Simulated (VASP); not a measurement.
# ZnSe in VASP: notebook, part 2 of 2

VASP 6.6.1.

### 3 Single point, r2SCAN

POSCAR reads:

```
ZnSe
1.0
    4.0542775114      0.0000000000      0.0000000000
   -2.0271387557      3.5111073188      0.0000000000
    0.0000000000      0.0000000000     24.6000000000
Zn Se
1 1
Direct
    0.3333333333      0.6666666667      0.3332776497
    0.6666666667      0.3333333333      0.3333890170
```

INCAR.step1 reads:

```
PREC = Accurate
ENCUT = 440
ISMEAR = 0
SIGMA = 0.01
LREAL = False
LASPH = True
NELM = 120
LDIPOL = True
IDIPOL = 3
DIPOL = 0.5 0.5 0.333
NBANDS = 16
GGA = PE
ALGO = Normal
EDIFF = 1E-5
LWAVE = True
LCHARG = False
GGA_COMPAT = False
NELMDL = -8
```

INCAR.step2 reads:

```
PREC = Accurate
ENCUT = 440
EDIFF = 1E-6
ISMEAR = 0
SIGMA = 0.01
LREAL = False
LASPH = True
NELM = 120
ALGO = Normal
ISIF = 2
LWAVE = False
LCHARG = False
LDIPOL = True
IDIPOL = 3
DIPOL = 0.5 0.5 0.333
METAGGA = R2SCAN
LMIXTAU = True
NBANDS = 16
ISTART = 1
GGA_COMPAT = False
```

KPOINTS reads:

```
regular mesh
0
Gamma
  12 12 1
```

Potentials or basis: VASP PAW PBE potentials, release 64 (Zn, Se).

Launch:

```sh
cat potpaw_PBE.64/Zn/POTCAR potpaw_PBE.64/Se/POTCAR > POTCAR
cp INCAR.step1 INCAR
mpirun -np 1 vasp_std > vasp.out
cp INCAR.step2 INCAR
mpirun -np 1 vasp_std > vasp.out
```

OUTCAR:

```text
PREC = Accurate
   ENCUT = 440
   EDIFF = 1E-6
   ISMEAR = 0
   LREAL = False
   LASPH = True
   NELM = 120
   ISIF = 2
   METAGGA = R2SCAN
   ISTART = 1

 ion  position               nearest neighbor table
   1  0.333  0.667  0.333-   2 2.34   2 2.34   2 2.34
   2  0.667  0.333  0.333-   1 2.34   1 2.34   1 2.34

  LATTYP: Found a hexagonal cell.
 ALAT       =     4.0542775114
 C/A-ratio  =     6.0676655534

  Lattice vectors:

 A1 = (   4.0542775114,   0.0000000000,   0.0000000000)
 A2 = (  -2.0271387557,   3.5111073188,   0.0000000000)
 A3 = (   0.0000000000,   0.0000000000,  24.6000000000)

Analysis of symmetry for initial positions (statically):
=====================================================================
 Subroutine PRICEL returns:
 Original cell was already a primitive cell.

 Routine SETGRP: Setting up the symmetry group for a
 hexagonal supercell.

 Subroutine GETGRP returns: Found  6 space group operations
 (whereof  6 operations were pure point group operations)
 out of a pool of 24 trial point group operations.

The static configuration has the point symmetry C_3v.

Analysis of symmetry for dynamics (positions and initial velocities):
=====================================================================
 Subroutine PRICEL returns:
 Original cell was already a primitive cell.

 Routine SETGRP: Setting up the symmetry group for a
 hexagonal supercell.

 Subroutine GETGRP returns: Found  6 space group operations
 (whereof  6 operations were pure point group operations)
 out of a pool of 24 trial point group operations.

The dynamic configuration has the point symmetry C_3v.

 Subroutine INISYM returns: Found  6 space group operations
 (whereof  6 operations are pure point group operations),
 and found     1 'primitive' translations

[... 110 lines left out ...]
  Fermi-wavevector in a.u.,A,eV,Ry     =   0.608697  1.150271  5.041129  0.370513
  Thomas-Fermi vector in A             =   1.663622
   LORBIT       =      0    0 simple, 1 ext, 2 COOP (PROOUT), +10 PAW based schemes
   METAGGA = R2SCAN    functional components
   LHFCALC =     F    Hartree Fock is set to
   AEXX    =    0.0000 exact exchange contribution
   IVDW    =     0    specifies the selected vdW correction
   LEPSILON=     F    determine dielectric tensor
   LRPA    =     F    only Hartree local field effects (RPA)
 non-spin polarized calculation
 Gauss-broadening in eV      SIGMA  =   0.01
  energy-cutoff  :      440.00
  volume of cell :      350.18
 maximum number of plane-waves:      7373
 NGX is ok and might be reduce to    28
   NGX = 13   NGY = 13   NGZ = 85

 number of electron      17.9999994 magnetization

 dipolmoment           0.000000      0.000000      0.000528 electrons x Angstroem

 Free energy of the ion-electron system (eV)
  ---------------------------------------------------
  ext. energy  EPLUGINS =         0.00000000
  ---------------------------------------------------
  free energy    TOTEN  =       -24.28902101 eV

  energy without entropy =      -24.28902101  energy(sigma->0) =      -24.28902101

 E-fermi :  -5.1860     XC(G=0):  -1.6318

 val. band max:       -5.2972975404   @ k =   0.0000   0.0000   0.0000
 cond. band min:      -2.8283184336   @ k =   0.0000   0.0000   0.0000
 fundamental gap:      2.4689791068
 Fermi energy:        -5.1860369808

 k-point     1 :       0.0000    0.0000    0.0000
  band No.  band energies     occupation
      1     -18.0244      2.00000
      2     -11.8318      2.00000
      3     -11.8318      2.00000
      4     -11.3225      2.00000
      5     -11.3225      2.00000
      6     -11.2271      2.00000
[... 338 lines left out ...]
      3     -11.4792      2.00000
      4     -11.4326      2.00000
      5     -11.3531      2.00000
      6     -11.0216      2.00000
[... 8 lines left out ...]
     15       4.7872      0.00000
     16       4.7875      0.00000

------------------------ aborting loop because EDIFF is reached ----------------------------------------

 vacuum level on the upper side and lower side of the slab       (xc-potential included)         0.010         0.003

  FORCE on cell =-STRESS in cart. coord.  units (eV):
  Direction    XX          YY          ZZ          XY          YZ          ZX
  --------------------------------------------------------------------------------------
  -------------------------------------------------------------------------------------
  Total        0.0016452      0.0016452     -0.0472304      0.0000000      0.0000000      0.0000000
  in kB        0.0075270      0.0075270     -0.2160922      0.0000000      0.0000000      0.0000000
  external PRESSURE =      -0.0670127 kB  Pullay stress =       0.0000000 kB

 VOLUME and BASIS-vectors are now :
 -----------------------------------------------------------------------------
  energy-cutoff  :      440.00
  volume of cell :      350.18
      direct lattice vectors                 reciprocal lattice vectors
     4.054277511  0.000000000  0.000000000     0.246653071  0.142405217  0.000000000
    -2.027138756  3.511107319  0.000000000     0.000000000  0.284810434  0.000000000
     0.000000000  0.000000000 24.600000000     0.000000000  0.000000000  0.040650407

 POSITION                                       TOTAL-FORCE (eV/Angst)
 -----------------------------------------------------------------------------------
     -0.00000      2.34074      8.19863        -0.000000      0.000000     -0.001982
      2.02714      1.17037      8.20137         0.000000     -0.000000      0.001982
 -----------------------------------------------------------------------------------
    total drift:                               -0.000010      0.000005     -0.004578

  FREE ENERGIE OF THE ION-ELECTRON SYSTEM (eV)
  ---------------------------------------------------
  free  energy   TOTEN  =       -24.2890210064 eV

  energy  without entropy=      -24.2890210064  energy(sigma->0) =      -24.28902101

 vacuum level on the upper side and lower side of the slab         0.916         0.909
```

OSZICAR.step1:

```text
N       E                     dE             d eps       ncg     rms          rms(c)
DAV:   1     0.902742224360E+02    0.90274E+02   -0.56886E+03   616   0.689E+02
DAV:   2     0.475305337179E+01   -0.85521E+02   -0.79684E+02   776   0.166E+02
DAV:   3    -0.571736318613E+01   -0.10470E+02   -0.10415E+02   696   0.555E+01
[... 12 lines left out ...]
DAV:  16    -0.553395944586E+01   -0.66489E-04   -0.74889E-06   608   0.134E-02    0.338E-03
DAV:  17    -0.553399866190E+01   -0.39216E-04   -0.16744E-06   568   0.140E-02    0.201E-03
DAV:  18    -0.553405060656E+01   -0.51945E-04   -0.54109E-06   608   0.128E-02    0.871E-04
DAV:  19    -0.553406550058E+01   -0.14894E-04   -0.22876E-07   552   0.289E-03    0.919E-04
DAV:  20    -0.553407272887E+01   -0.72283E-05   -0.14809E-07   560   0.434E-03
   1 F= -.55340727E+01 E0= -.55340727E+01  d E =-.470789E-44
```

Run time: 7.2 min. Hardware: 1 thread of Intel Xeon 8481C, shared host; peak memory 0.42 GiB.

Results:

```yaml
Free_energy: -24.2890 eV
Band_gap_on_the_k_mesh: 2.47 eV
```

Caveat: the PAW data sets were made with another functional, which shifts forces and pressure a little.
